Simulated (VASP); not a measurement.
# Cu in VASP: relaxation of the atoms with PBE

Aim: the relaxation of the atoms of Cu with PBE.

Everything below comes from runs of VASP 6.6.1. Logs are shortened: lines on timing, memory, paths and dates and some standing lists are left out, and cuts for length are marked.

### 1 The cell of the first run

The cell holds a slab with vacuum, 8 atoms: a = 2.567 Å, b = 2.567 Å, c = 29.676 Å, α = 90.00°, β = 90.00°, γ = 120.00°.

### 2 Relaxation of the atoms, PBE

The input, INCAR:

```
PREC = Accurate
ENCUT = 520
EDIFF = 1E-6
ISMEAR = 0
SIGMA = 0.1
LREAL = False
LASPH = True
NELM = 100
ALGO = Normal
ISIF = 2
LWAVE = False
LCHARG = False
LDIPOL = True
IDIPOL = 3
DIPOL = 0.5 0.5 0.500
GGA = PE
IBRION = 2
NSW = 80
EDIFFG = -0.02
KPAR = 2
```

The input, KPOINTS:

```
Automatic mesh
0
Gamma
  15 15 1
```

The input, POSCAR:

```
Cu
1.0
    2.5670412900      0.0000000000      0.0000000000
   -1.2835206450      2.2231229697      0.0000000000
    0.0000000000      0.0000000000     29.6764756522
Cu
8
Direct
    0.3333333333      0.6666666667      0.2527254276
    0.0000000000      0.0000000000      0.3233753055
    0.6666666667      0.3333333333      0.3940251833
    0.0000000000      0.0000000000      0.4646750611
    0.3333333333      0.6666666667      0.5353249389
    0.0000000000      0.0000000000      0.6059748167
    0.6666666667      0.3333333333      0.6766246945
    0.0000000000      0.0000000000      0.7472745724
```

Potentials or basis: VASP PAW PBE potentials, release 64 (Cu).

Run with:

```
$ cat potpaw_PBE.64/Cu/POTCAR > POTCAR
$ mpirun -np 2 vasp_std > vasp.out
```

OUTCAR:

```text
PREC = Accurate
   ENCUT = 520
   EDIFF = 1E-6
   ISMEAR = 0
   LREAL = False
   LASPH = True
   NELM = 100
   ISIF = 2
   GGA = PE
   IBRION = 2
   NSW = 80
   EDIFFG = -0.02

 ion  position               nearest neighbor table
   1  0.333  0.667  0.253-   2 2.57   2 2.57   2 2.57
   2  0.000  0.000  0.323-   3 2.57   3 2.57   3 2.57   1 2.57   1 2.57   1 2.57
   3  0.667  0.333  0.394-   2 2.57   4 2.57   2 2.57   4 2.57   2 2.57   4 2.57
   4  0.000  0.000  0.465-   5 2.57   3 2.57   5 2.57   3 2.57   5 2.57   3 2.57
   5  0.333  0.667  0.535-   4 2.57   6 2.57   4 2.57   6 2.57   4 2.57   6 2.57
   6  0.000  0.000  0.606-   5 2.57   7 2.57   5 2.57   7 2.57   7 2.57   5 2.57
   7  0.667  0.333  0.677-   6 2.57   6 2.57   6 2.57   8 2.57   8 2.57   8 2.57
   8  0.000  0.000  0.747-   7 2.57   7 2.57   7 2.57

  LATTYP: Found a hexagonal cell.
 ALAT       =     2.5670412900
 C/A-ratio  =    11.5605758925

  Lattice vectors:

 A1 = (   2.5670412900,   0.0000000000,   0.0000000000)
 A2 = (  -1.2835206450,   2.2231229697,   0.0000000000)
 A3 = (   0.0000000000,   0.0000000000,  29.6764756522)

Analysis of symmetry for initial positions (statically):
=====================================================================
 Subroutine PRICEL returns:
 Original cell was already a primitive cell.

 Routine SETGRP: Setting up the symmetry group for a
 hexagonal supercell.

 Subroutine GETGRP returns: Found  6 space group operations
 (whereof  6 operations were pure point group operations)
 out of a pool of 24 trial point group operations.

The static configuration has the point symmetry C_3v.

Analysis of symmetry for dynamics (positions and initial velocities):
=====================================================================
 Subroutine PRICEL returns:
 Original cell was already a primitive cell.

 Routine SETGRP: Setting up the symmetry group for a
 hexagonal supercell.

 Subroutine GETGRP returns: Found  6 space group operations
 (whereof  6 operations were pure point group operations)
 out of a pool of 24 trial point group operations.

The dynamic configuration has the point symmetry C_3v.

 Subroutine INISYM returns: Found  6 space group operations
 (whereof  6 operations are pure point group operations),
 and found     1 'primitive' translations

----------------------------------------------------------------------------------------

                                     Primitive cell

  volume of cell :     169.3591

  direct lattice vectors                    reciprocal lattice vectors
     2.567041290  0.000000000  0.000000000     0.389553531  0.224908836  0.000000000
    -1.283520645  2.223122970  0.000000000     0.000000000  0.449817673  0.000000000
     0.000000000  0.000000000 29.676475652     0.000000000  0.000000000  0.033696724

  length of vectors
     2.567041290  2.567041290 29.676475652     0.449817673  0.449817673  0.033696724

  position of ions in fractional coordinates (direct lattice)
     0.333333333  0.666666667  0.252725428
     0.000000000  0.000000000  0.323375306
     0.666666667  0.333333333  0.394025183
     0.000000000  0.000000000  0.464675061
     0.333333333  0.666666667  0.535324939
     0.000000000  0.000000000  0.605974817
     0.666666667  0.333333333  0.676624694
     0.000000000  0.000000000  0.747274572

  ion indices of the primitive-cell ions
   primitive index   ion index
                 1           1
                 2           2
                 3           3
                 4           4
                 5           5
                 6           6
                 7           7
                 8           8

----------------------------------------------------------------------------------------

 KPOINTS: Automatic mesh

Automatic generation of k-mesh.
 Grid dimensions read from file:
 generate k-points for:   15   15    1

 Generating k-lattice:

  Cartesian coordinates                     Fractional coordinates (reciprocal lattice)
     0.025970235  0.014993922  0.000000000     0.066666667 -0.000000000  0.000000000
     0.000000000  0.029987845  0.000000000     0.000000000  0.066666667  0.000000000
     0.000000000  0.000000000  0.033696724     0.000000000  0.000000000  1.000000000

  Length of vectors
     0.029987845  0.029987845  0.033696724

  Shift w.r.t. Gamma in fractional coordinates (k-lattice)
     0.000000000  0.000000000  0.000000000

 Subroutine IBZKPT returns following result:
 ===========================================

 Found     27 irreducible k-points:

 Following reciprocal coordinates:
            Coordinates               Weight
  0.000000  0.000000  0.000000      1.000000
  0.066667  0.000000  0.000000      6.000000
  0.133333 -0.000000  0.000000      6.000000
  0.200000  0.000000  0.000000      6.000000
  0.266667 -0.000000  0.000000      6.000000
  0.333333 -0.000000  0.000000      6.000000
[... 16 lines left out ...]
  0.333333  0.200000  0.000000     12.000000
  0.400000  0.200000  0.000000      6.000000
 [... further k-points ...]
   k-points           NKPTS =     27   k-points in BZ     NKDIM =     27   number of bands    NBANDS=     52
   number of dos      NEDOS =    301   number of ions     NIONS =      8
   total plane-waves  NPLWV =  89600
   dimension x,y,z NGX =    20 NGY =   20 NGZ =  224
   dimension x,y,z NGXF=    40 NGYF=   40 NGZF=  448
   ions per type =               8
   NGX,Y,Z   is equivalent  to a cutoff of  12.95, 12.95, 12.55 a.u.
   NGXF,Y,Z  is equivalent  to a cutoff of  25.90, 25.90, 25.10 a.u.
 SYSTEM =  unknown system
   PREC   = accura    normal or accurate (medium, high low for compatibility)
   ISTART =      0    job   : 0-new  1-cont  2-samecut
   ICHARG =      2    charge: 1-file 2-atom 10-const
   ISPIN  =      1    spin polarized calculation?
   LNONCOLLINEAR =      F non collinear calculations
   LSORBIT =      F    spin-orbit coupling
   LASPH  =      T    aspherical Exc in radial PAW
   ENCUT  =  520.0 eV  38.22 Ry    6.18 a.u.   4.77  4.77 55.18*2*pi/ulx,y,z
   NELM   =    100;   NELMIN=  2; NELMDL= -5     # of ELM steps
   EDIFF  = 0.1E-05   stopping-criterion for ELM
   LREAL  =      F    real-space projection
   EDIFFG = -.2E-01   stopping-criterion for IOM
   NSW    =     80    number of steps for IOM
   IBRION =      2    ionic relax: 0-MD 1-quasi-New 2-CG
   NFREE  =      1    steps in history (QN), initial steepest desc. (CG)
   ISIF   =      2    stress and relaxation
   ISYM   =      2    0-nonsym 1-usesym 2-fastsym
   POTIM  = 0.5000    time-step for ionic-motion
   TEBEG  =    0.0;   TEEND  =   0.0 temperature during run
   PSTRESS=    0.0 pullay stress
   NELECT =      88.0000    total number of electrons
   NUPDOWN=      -1.0000    fix difference up-down
   EMIN   =  10.00;   EMAX   =-10.00  energy-range for DOS
   EFERMI =   0.00;   METHOD = LEGACY
   ISMEAR =     0;   SIGMA  =   0.10  broadening in eV -4-tet -1-fermi 0-gaus
   EFERMI_NEDOS =   21; number of points for ismear=-14 and -15
   IALGO  =     38    algorithm
   IMIX   =      4    mixing-type and parameters
     AMIX     =   0.40;   BMIX     =  1.00
     AMIX_MAG =   1.60;   BMIX_MAG =  1.00
  volume/ion in A,a.u.               =      21.17       142.86
  Fermi-wavevector in a.u.,A,eV,Ry     =   1.316132  2.487129 23.568064  1.732204
  Thomas-Fermi vector in A             =   2.446266
   LORBIT       =      0    0 simple, 1 ext, 2 COOP (PROOUT), +10 PAW based schemes
   GGA     = PE    functional components
   LHFCALC =     F    Hartree Fock is set to
   AEXX    =    0.0000 exact exchange contribution
   IVDW    =     0    specifies the selected vdW correction
   LEPSILON=     F    determine dielectric tensor
   LRPA    =     F    only Hartree local field effects (RPA)
 conjugate gradient relaxation of ions
 non-spin polarized calculation
 Gauss-broadening in eV      SIGMA  =   0.10
  energy-cutoff  :      520.00
  volume of cell :      169.36
 maximum number of plane-waves:      4596
 NGX is ok and might be reduce to    20

--------------------------------------- Ionic step        1  -------------------------------------------

 number of electron      88.0000009 magnetization

 Free energy of the ion-electron system (eV)
  ---------------------------------------------------
  ext. energy  EPLUGINS =         0.00000000
  ---------------------------------------------------
  free energy    TOTEN  =       -28.88002809 eV

  energy without entropy =      -28.86157933  energy(sigma->0) =      -28.87080371

------------------------ aborting loop because EDIFF is reached ----------------------------------------

  FORCE on cell =-STRESS in cart. coord.  units (eV):
  Direction    XX          YY          ZZ          XY          YZ          ZX
  --------------------------------------------------------------------------------------
  -------------------------------------------------------------------------------------
  Total       -1.2416515     -1.2416515      0.3272739      0.0000000      0.0000000     -0.0000000
  in kB      -11.7463151    -11.7463151      3.0960877      0.0000000      0.0000000     -0.0000000
  external PRESSURE =      -6.7988475 kB  Pullay stress =       0.0000000 kB
[... 233 lines left out ...]
  FREE ENERGIE OF THE ION-ELECTRON SYSTEM (eV)
  ---------------------------------------------------
  free  energy   TOTEN  =       -28.8812801368 eV

  energy  without entropy=      -28.8626414758  energy(sigma->0) =      -28.87196081

 dipolmoment           0.000000      0.000000     -0.000043 electrons x Angstroem

--------------------------------------- Ionic step        7  -------------------------------------------

 number of electron      88.0000003 magnetization

 dipolmoment           0.000000      0.000000      0.000060 electrons x Angstroem

 Free energy of the ion-electron system (eV)
  ---------------------------------------------------
  ext. energy  EPLUGINS =         0.00000000
  ---------------------------------------------------
  free energy    TOTEN  =       -28.88141282 eV

  energy without entropy =      -28.86280901  energy(sigma->0) =      -28.87211092

 E-fermi :   2.1612     XC(G=0):  -7.7631

 val. band max:        2.1608496787   @ k =   0.2667   0.0667   0.0000
 cond. band min:       2.1632661806   @ k =   0.3333   0.1333   0.0000
 fundamental gap:      0.0024165019
 Fermi energy:         2.1612487999

 k-point     1 :       0.0000    0.0000    0.0000
  band No.  band energies     occupation
      1      -6.9746      2.00000
      2      -6.6149      2.00000
      3      -6.0017      2.00000
      4      -5.2042      2.00000
      5      -4.3108      2.00000
      6      -3.4948      2.00000
[... 1309 lines left out ...]
     51       7.6087      0.00000
     52       8.0650      0.00000

 [... further k-points ...]

------------------------ aborting loop because EDIFF is reached ----------------------------------------

 vacuum level on the upper side and lower side of the slab       (xc-potential included)        -0.135        -0.135

  FORCE on cell =-STRESS in cart. coord.  units (eV):
  Direction    XX          YY          ZZ          XY          YZ          ZX
  --------------------------------------------------------------------------------------
  -------------------------------------------------------------------------------------
  Total       -1.2225788     -1.2225788      0.3138508      0.0000000      0.0000000     -0.0000000
  in kB      -11.5658825    -11.5658825      2.9691021      0.0000000      0.0000000     -0.0000000
  external PRESSURE =      -6.7208876 kB  Pullay stress =       0.0000000 kB

 VOLUME and BASIS-vectors are now :
 -----------------------------------------------------------------------------
  energy-cutoff  :      520.00
  volume of cell :      169.36
      direct lattice vectors                 reciprocal lattice vectors
     2.567041290  0.000000000  0.000000000     0.389553531  0.224908836  0.000000000
    -1.283520645  2.223122970  0.000000000     0.000000000  0.449817673  0.000000000
     0.000000000  0.000000000 29.676475652     0.000000000  0.000000000  0.033696724
[... 14 lines left out ...]
  FREE ENERGIE OF THE ION-ELECTRON SYSTEM (eV)
  ---------------------------------------------------
  free  energy   TOTEN  =       -28.8814128232 eV

  energy  without entropy=      -28.8628090130  energy(sigma->0) =      -28.87211092

 reached required accuracy - stopping structural energy minimisation

 vacuum level on the upper side and lower side of the slab         6.812         6.812
```

Wall time 13 min (2 MPI ranks of Intel Xeon Platinum 8488C (Sapphire Rapids), shared host); peak memory 0.38 GiB.

Results:

```yaml
Free_energy: -28.8814 eV
Energy_gained_by_relaxing: 0.2 meV/atom
Ionic_steps: 7
Largest_force_after_relaxing: 0.020 eV/Å
Band_gap_on_the_k_mesh: zero (bands 44 and 45 overlap by 5.05 eV)
```

Forces in eV/Å, atoms in the order of the input:
```
Cu   0.000  0.000 -0.020
Cu   0.000  0.000 -0.008
Cu   0.000  0.000  0.003
Cu   0.000  0.000  0.007
Cu   0.000  0.000 -0.011
Cu   0.000  0.000  0.004
Cu   0.000  0.000  0.006
Cu   0.000  0.000  0.019
```

Step by step:
| step | energy change (eV) | largest force (eV/Å) | pressure (GPa) |
| --- | --- | --- | --- |
| 1 | 0.0000 | 0.0625 | -0.68 |
| 2 | -0.0005 | 0.0417 | -0.67 |
| 3 | -0.0009 | 0.0255 | -0.68 |
| 4 | -0.0009 | 0.0354 | -0.64 |
| 5 | -0.0011 | 0.0207 | -0.66 |
| 6 | -0.0013 | 0.0241 | -0.68 |
| 7 | -0.0014 | 0.0195 | -0.67 |

Final structure:
```
Cu
1.0
     2.56704    0.00000    0.00000
    -1.28352    2.22312    0.00000
     0.00000    0.00000   29.67648
Cu
8
Cartesian
  0.0000 1.4821 7.5041
  0.0000 0.0000 9.5833
  1.2835 0.7410 11.6780
  0.0000 0.0000 13.7853
  0.0000 1.4821 15.8887
  0.0000 0.0000 17.9965
  1.2835 0.7410 20.0914
  0.0000 0.0000 22.1786
```

Levels at points of the mesh, in eV from the Fermi level:
| k point | band 41 | band 42 | band 43 | band 44 | band 45 | band 46 | band 47 | band 48 | band 49 | band 50 |
| --- | --- | --- | --- | --- | --- | --- | --- | --- | --- | --- |
| (0.00, 0.00, 0.00) | -1.87 | -1.76 | -1.76 | -1.64 | -1.64 | -1.62 | -1.62 | -0.65 | -0.39 | 4.08 |
